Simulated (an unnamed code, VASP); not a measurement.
**BeTeS4: VASP beside the unnamed code**

```
Be Te S
1.0
    -3.02608    3.02608    3.21404
     3.02608   -3.02608    3.21404
     3.02608    3.02608   -3.21404
Be Te S
1 1 4
Direct
  0.00000 0.00000 0.00000
  0.50000 0.50000 0.00000
  0.87080 0.37080 0.74160
  0.62920 0.12920 0.25840
  0.12920 0.87080 0.50000
  0.37080 0.62920 0.50000
```

Change from the starting cell: species swapped into the Zr4CoNi type (I422, No. 97).

Alike in both runs: functional PBE; k mesh 3 × 3 × 3; occupations gaussian, width 0.15 eV; no spin polarisation.

The unnamed code relaxed the structure, and its values are those at the end. VASP's run is a single point on that final structure, the one shown.

```csv
,VASP,unnamed code
version,VASP 6.6.1,unnamed code
potentials or method,"VASP PAW PBE potentials, release 64 (Be, Te, S)","scalar-relativistic, plane waves, PAW"
plane-wave cutoff (eV),600,420
valence electrons in the cell,32,42
```

VASP gave:

| Property | Result |
| --- | --- |
| gap on the k mesh at the Fermi level (eV) | 0.17 |
| least direct gap on the mesh (eV) | 0.40 |
| pressure (GPa) | -0.7 |
| rms of the force components (eV/Å) | 0.073 |

Task: What did the unnamed code give for the same quantities?

Result: gap on the k mesh at the Fermi level (eV): 0.17; least direct gap on the mesh (eV): 0.40; pressure (GPa): -0.4; rms of the force components (eV/Å): 0.017.

VASP's potentials hold 32 valence electrons a cell and the unnamed code's 42, so a difference there can come from the potentials and not from the codes.

The k mesh is coarse, so the values compare programs but aren't converged. Spin-orbit coupling is off throughout.

Time and hardware:

- unnamed code: 50 s of wall time on 1 thread of an AMD EPYC 7R43 (Zen 3), started by `dft run input.yaml --threads 1 --pin off --max-ram 2560MiB --backend cpu --events-out ev --progress --plain --runs-dir out`.

Each run was timed once on a host shared with other jobs, which can slow it. The unnamed code's time covers its whole relaxation, of 14 steps. The unnamed code was a development build. These times show the scale of the cost.
